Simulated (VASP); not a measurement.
# Sn70GeO144 (a cell with a defect) in VASP: single point with PBE

Aim: the single point of Sn70GeO144 (a cell with a defect) with PBE.

All numbers are computed with VASP 6.6.1; they aren't measurements. Logs are shortened: lines on timing, memory, paths and dates and some standing lists are left out, and cuts for length are marked.

## (1) The cell of the first run

The cell holds a defect, 215 atoms: a = 17.438 Å, b = 17.438 Å, c = 13.654 Å, α = 54.04°, β = 54.04°, γ = 71.92°.

## (2) Single point, PBE

Contents of INCAR:

```
PREC = Accurate ; ENCUT = 520
EDIFF = 1E-6 ; ISMEAR = -1
SIGMA = 0.01 ; LREAL = Auto
LASPH = T ; NELM = 120
ALGO = Normal ; ISIF = 2
LWAVE = F ; LCHARG = F
GGA = PE ; NELECT = 1862.0
NBANDS = 1042 ; GGA_COMPAT = F
NCORE = 2
```

Contents of KPOINTS:

```
Automatic mesh
0
Gamma
  1 1 1
```

Contents of POSCAR:

```
Sn70GeO144
1.0
    0.0000000000     14.4823801000      9.7138600300
   14.4823801000      0.0000000000      9.7138600300
    9.6549200600      9.6549200600      0.0000000000
Sn O Ge
70 144 1
Direct
    0.0909986699      0.0909870695      0.1135917923
    0.2512128432      0.2512050406      0.3731839411
    0.0008472135      0.0008399633     -0.0002146748
    0.1664579944      0.1664469465      0.2473642494
    0.0838009384      0.0837923762      0.6244296090
    0.0003559931      0.0003480524      0.4985340471
[... 207 lines left out ...]
    0.8341994451      0.8341831494      0.5950399922
    0.4103261085      0.4103017341      0.6345392083
```

Potentials or basis: VASP PAW PBE potentials, release 64 (Sn_d, O, Ge_d).

Command:

```
$ cat potpaw_PBE.64/Sn_d/POTCAR potpaw_PBE.64/O/POTCAR potpaw_PBE.64/Ge_d/POTCAR > POTCAR
$ mpirun -np 8 vasp_gam > vasp.out
```

OUTCAR:

```text
PREC = Accurate
   ENCUT = 520
   EDIFF = 1E-6
   ISMEAR = -1
   LREAL = Auto
   LASPH = T
   NELM = 120
   ISIF = 2
   GGA = PE
   NELECT = 1862.0

 ion  position               nearest neighbor table
   1  0.091  0.091  0.114-  78 1.97  84 1.97 170 2.13 104 2.13  77 2.19  75 2.19  64 3.34   4 3.68
                             7 3.68  26 3.70  10 3.70
   2  0.251  0.251  0.373- 139 2.09 141 2.09  86 2.10  76 2.10  89 2.10 119 2.10  32 3.21   5 3.25

   3  0.001  0.001  1.000-  79 2.07  81 2.07  75 2.08 200 2.11 202 2.11  85 2.11   7 3.23  66 3.25
                            64 3.75
   4  0.166  0.166  0.247-  78 1.95  74 2.11  72 2.11  76 2.13  73 2.13  71 2.13   6 3.23  34 3.26
                             1 3.68   8 3.76  24 3.76
   5  0.084  0.084  0.624-  76 2.09  86 2.09 178 2.10 112 2.10  83 2.10  85 2.10  68 3.25   2 3.25
[... 17 lines left out ...]
  14  0.000  0.333  0.500-  93 2.08  99 2.08  89 2.08 178 2.09 176 2.09  87 2.10  11 3.24  54 3.25

  15  0.171  0.493  0.752-  97 1.98  98 2.10 102 2.12 100 2.12  96 2.13  95 2.17  10 3.17  45 3.23
                            12 3.75   8 3.76
  16  0.084  0.750  0.125- 110 2.08 116 2.09  88 2.09 109 2.09 202 2.09 107 2.09  21 3.24  56 3.24

  17  0.250  0.916  0.377- 123 2.07  73 2.07 108 2.09 118 2.10 125 2.10 151 2.10  20 3.24  24 3.24

  18  1.000  0.666  0.001- 186 2.08 117 2.08 113 2.09 111 2.09 184 2.09 107 2.10  23 3.24  58 3.24
[... 23 lines left out ...]
  30  0.333  0.000  0.500- 125 2.08 131 2.08 119 2.08 112 2.09 114 2.09 121 2.10  27 3.24  23 3.25

  31  0.493  0.171  0.752- 127 1.98 128 2.10 134 2.12 132 2.12 130 2.13 129 2.17  26 3.17  61 3.23
                            28 3.75  24 3.76
  32  0.416  0.416  0.125- 141 2.09 139 2.09  90 2.11 120 2.11 142 2.11 148 2.11   2 3.21  36 3.24

  33  0.579  0.579  0.381- 140 2.06 150 2.06 153 2.09 183 2.09 203 2.13 205 2.13 215 3.28  63 3.29
                            35 3.72  38 3.72  45 3.72  61 3.72
  34  0.334  0.334  0.990- 149 1.99  74 2.09  72 2.09 145 2.12 143 2.12 139 2.19  38 3.19   4 3.26

  35  0.499  0.499  0.254- 135 2.07 137 2.07 140 2.10 138 2.10 136 2.10 142 2.13  37 3.19  65 3.25
                            33 3.72
  36  0.583  0.583  0.875- 142 2.07 148 2.08 161 2.10 191 2.10 213 2.10 211 2.10  32 3.24  67 3.26
[... 53 lines left out ...]
  63  0.748  0.748  0.127- 203 2.08 205 2.09 154 2.09 184 2.09 212 2.10 206 2.10  68 3.26  33 3.29

  64  0.919  0.919  0.371-  77 2.06  75 2.06 103 2.10 169 2.10 214 2.11 204 2.12  67 3.27   1 3.34
                             6 3.75   3 3.75
  65  0.666  0.666  0.001- 136 2.09 138 2.09 207 2.09 209 2.09 203 2.09 213 2.10  35 3.25  70 3.25

  66  0.834  0.834  0.250- 200 2.08 202 2.09 204 2.09 199 2.09 201 2.09 206 2.09  69 3.25   3 3.25

  67  0.751  0.751  0.624- 214 2.09 204 2.09 162 2.09 192 2.09 213 2.09 211 2.10  36 3.26  64 3.27
[... 149 lines left out ...]
 213  0.667  0.667  0.846-  67 2.09  36 2.10  65 2.10
 214  0.834  0.834  0.595-  67 2.09  70 2.10  64 2.11
 215  0.410  0.410  0.635- 147 1.80 149 1.80 128 2.03  98 2.03 140 2.10 150 2.10  33 3.28

  LATTYP: Found a base centered monoclinic cell.
 ALAT       =    20.5923540961
 B/A-ratio  =     0.9946011154
 C/A-ratio  =     0.6630674098
 COS(beta)  =    -0.3315337042

  Lattice vectors:

 A1 = (  -9.6549200600,   4.8274600400,   9.7138600300)
 A2 = (   4.8274600400,  -9.6549200600,   9.7138600300)
 A3 = (   9.6549200600,   9.6549200600,   0.0000000000)

Analysis of symmetry for initial positions (statically):
=====================================================================
 Subroutine PRICEL returns:
 Original cell was already a primitive cell.

 Routine SETGRP: Setting up the symmetry group for a
 base centered monoclinic supercell.

 Subroutine GETGRP returns: Found  1 space group operations
 (whereof  1 operations were pure point group operations)
 out of a pool of  4 trial point group operations.

The static configuration has the point symmetry C_1 .

Analysis of symmetry for dynamics (positions and initial velocities):
=====================================================================
 Subroutine PRICEL returns:
 Original cell was already a primitive cell.

 Routine SETGRP: Setting up the symmetry group for a
 base centered monoclinic supercell.

 Subroutine GETGRP returns: Found  1 space group operations
 (whereof  1 operations were pure point group operations)
 out of a pool of  4 trial point group operations.

The dynamic configuration has the point symmetry C_1 .

 Subroutine INISYM returns: Found  1 space group operations
 (whereof  1 operations are pure point group operations),
 and found     1 'primitive' translations

----------------------------------------------------------------------------------------

                                     Primitive cell

  volume of cell :    2716.5047

  direct lattice vectors                    reciprocal lattice vectors
     0.000000000 14.482380100  9.713860030    -0.034524712  0.034524712  0.051472844
    14.482380100  0.000000000  9.713860030     0.034524712 -0.034524712  0.051472844
     9.654920060  9.654920060  0.000000000     0.051787068  0.051787068 -0.077209266

  length of vectors
    17.438417647 17.438417647 13.654118892     0.070946213  0.070946213  0.106419319

  position of ions in fractional coordinates (direct lattice)
     0.090998670  0.090987070  0.113591792
     0.251212843  0.251205041  0.373183941
     0.000847214  0.000839963  0.999785325
     0.166457994  0.166446947  0.247364249
     0.083800938  0.083792376  0.624429609
     0.000355993  0.000348052  0.498534047
[... 56 lines left out ...]
     0.748473743  0.748467736  0.127370890
     0.919301555  0.919291336  0.370990068
   k-points           NKPTS =      1   k-points in BZ     NKDIM =      1   number of bands    NBANDS=   1044
   number of dos      NEDOS =    301   number of ions     NIONS =    215
   total plane-waves  NPLWV = ******
   dimension x,y,z NGX =   140 NGY =  140 NGZ =  108
   dimension x,y,z NGXF=   280 NGYF=  280 NGZF=  216
   ions per type =              70 144   1
   NGX,Y,Z   is equivalent  to a cutoff of  13.35, 13.35, 13.15 a.u.
   NGXF,Y,Z  is equivalent  to a cutoff of  26.69, 26.69, 26.30 a.u.
 SYSTEM =  unknown system
   PREC   = accura    normal or accurate (medium, high low for compatibility)
   ISTART =      0    job   : 0-new  1-cont  2-samecut
   ICHARG =      2    charge: 1-file 2-atom 10-const
   ISPIN  =      1    spin polarized calculation?
   LNONCOLLINEAR =      F non collinear calculations
   LSORBIT =      F    spin-orbit coupling
   LASPH  =      T    aspherical Exc in radial PAW
   ENCUT  =  520.0 eV  38.22 Ry    6.18 a.u.  32.42 32.42 25.39*2*pi/ulx,y,z
   NELM   =    120;   NELMIN=  2; NELMDL= -5     # of ELM steps
   EDIFF  = 0.1E-05   stopping-criterion for ELM
   LREAL  =      T    real-space projection
   EDIFFG = 0.1E-04   stopping-criterion for IOM
   NSW    =      0    number of steps for IOM
   IBRION =     -1    ionic relax: 0-MD 1-quasi-New 2-CG
   NFREE  =      0    steps in history (QN), initial steepest desc. (CG)
   ISIF   =      2    stress and relaxation
   ISYM   =      2    0-nonsym 1-usesym 2-fastsym
   POTIM  = 0.5000    time-step for ionic-motion
   TEBEG  =    0.0;   TEEND  =   0.0 temperature during run
   PSTRESS=    0.0 pullay stress
   NELECT =    1862.0000    total number of electrons
   NUPDOWN=      -1.0000    fix difference up-down
   EMIN   =  10.00;   EMAX   =-10.00  energy-range for DOS
   EFERMI =   0.00;   METHOD = LEGACY
   ISMEAR =    -1;   SIGMA  =   0.01  broadening in eV -4-tet -1-fermi 0-gaus
   EFERMI_NEDOS =   21; number of points for ismear=-14 and -15
   IALGO  =     38    algorithm
   IMIX   =      4    mixing-type and parameters
     AMIX     =   0.40;   BMIX     =  1.00
     AMIX_MAG =   1.60;   BMIX_MAG =  1.00
  volume/ion in A,a.u.               =      12.63        85.26
  Fermi-wavevector in a.u.,A,eV,Ry     =   1.443437  2.727701 28.347889  2.083511
  Thomas-Fermi vector in A             =   2.561845
   LORBIT       =      0    0 simple, 1 ext, 2 COOP (PROOUT), +10 PAW based schemes
   GGA     = PE    functional components
   LHFCALC =     F    Hartree Fock is set to
   AEXX    =    0.0000 exact exchange contribution
   IVDW    =     0    specifies the selected vdW correction
   LEPSILON=     F    determine dielectric tensor
   LRPA    =     F    only Hartree local field effects (RPA)
 non-spin polarized calculation
  energy-cutoff  :      520.00
  volume of cell :     2716.50
 maximum number of plane-waves:     36575
 NGX is ok and might be reduce to   120
   NGX = 65   NGY = 65   NGZ = 51

 number of electron    1862.0000054 magnetization

 Free energy of the ion-electron system (eV)
  ---------------------------------------------------
  ext. energy  EPLUGINS =         0.00000000
  ---------------------------------------------------
  free energy    TOTEN  =     -1305.18950871 eV

  energy without entropy =    -1305.18732486  energy(sigma->0) =    -1305.18841679

 E-fermi :   6.0490     XC(G=0): -10.9415

 val. band max:        6.0026876640   @ k =   0.0000   0.0000   0.0000
 cond. band min:       6.0952381827   @ k =   0.0000   0.0000   0.0000
 fundamental gap:      0.0925505187
 Fermi energy:         6.0489669760

 k-point     1 :       0.0000    0.0000    0.0000
  band No.  band energies     occupation
      1     -17.8221      2.00000
      2     -17.8148      2.00000
      3     -17.6774      2.00000
      4     -17.6197      2.00000
      5     -17.5945      2.00000
      6     -15.7959      2.00000
[... 935 lines left out ...]
    942       8.8810      0.00000
    943       8.9301      0.00000
 [bands above 943 left out]

------------------------ aborting loop because EDIFF is reached ----------------------------------------

  FORCE on cell =-STRESS in cart. coord.  units (eV):
  Direction    XX          YY          ZZ          XY          YZ          ZX
  --------------------------------------------------------------------------------------
  -------------------------------------------------------------------------------------
  Total       54.0799927     54.0830897     51.9929775     -1.6560933      0.0877597      0.0809106
  in kB       31.8960384     31.8978650     30.6651300     -0.9767534      0.0517601      0.0477206
  external PRESSURE =      31.4863445 kB  Pullay stress =       0.0000000 kB

 VOLUME and BASIS-vectors are now :
 -----------------------------------------------------------------------------
  energy-cutoff  :      520.00
  volume of cell :     2716.50
      direct lattice vectors                 reciprocal lattice vectors
     0.000000000 14.482380100  9.713860030    -0.034524712  0.034524712  0.051472844
    14.482380100  0.000000000  9.713860030     0.034524712 -0.034524712  0.051472844
     9.654920060  9.654920060  0.000000000     0.051787068  0.051787068 -0.077209266

 POSITION                                       TOTAL-FORCE (eV/Angst)
 -----------------------------------------------------------------------------------
      2.41443      2.41460      1.76778         0.001293      0.003270     -0.029650
      7.24111      7.24122      4.88042        -0.005110     -0.004828      0.006104
      9.66501      9.66512      0.01639        -0.003143     -0.002416     -0.000800
      4.79883      4.79899      3.23379         0.029836      0.029536      0.009204
      7.24233      7.24246      1.62798         0.010209      0.010205     -0.015973
      4.81835      4.81846      0.00684         0.002432      0.002652      0.004245
[... 207 lines left out ...]
     17.82602     17.82626     16.20643         0.008184      0.007762     -0.000355
     12.06857     12.06892      7.97146         0.002215      0.000367     -0.061085
 -----------------------------------------------------------------------------------
    total drift:                                0.006778      0.000615     -0.003095

  FREE ENERGIE OF THE ION-ELECTRON SYSTEM (eV)
  ---------------------------------------------------
  free  energy   TOTEN  =     -1305.1895087063 eV

  energy  without entropy=    -1305.1873248644  energy(sigma->0) =    -1305.18841679
```

Wall time 38 min (8 MPI ranks of Intel Xeon Platinum 8375C at 2.90GHz (Ice Lake), shared host); peak memory 0.92 GiB.

What came out:

| Quantity | Value |
| --- | --- |
| Free energy | -1305.1895 eV |
| Largest force | 0.098 eV/Å |

Caveat: the k points lie up to 0.49 Å⁻¹ apart; the cell carries a net charge on a neutralising background, which shifts energy and pressure; the cell is charged against a uniform background, so pressure and absolute levels hang on convention; spin-orbit coupling is left out, which moves the levels of the heavy elements.
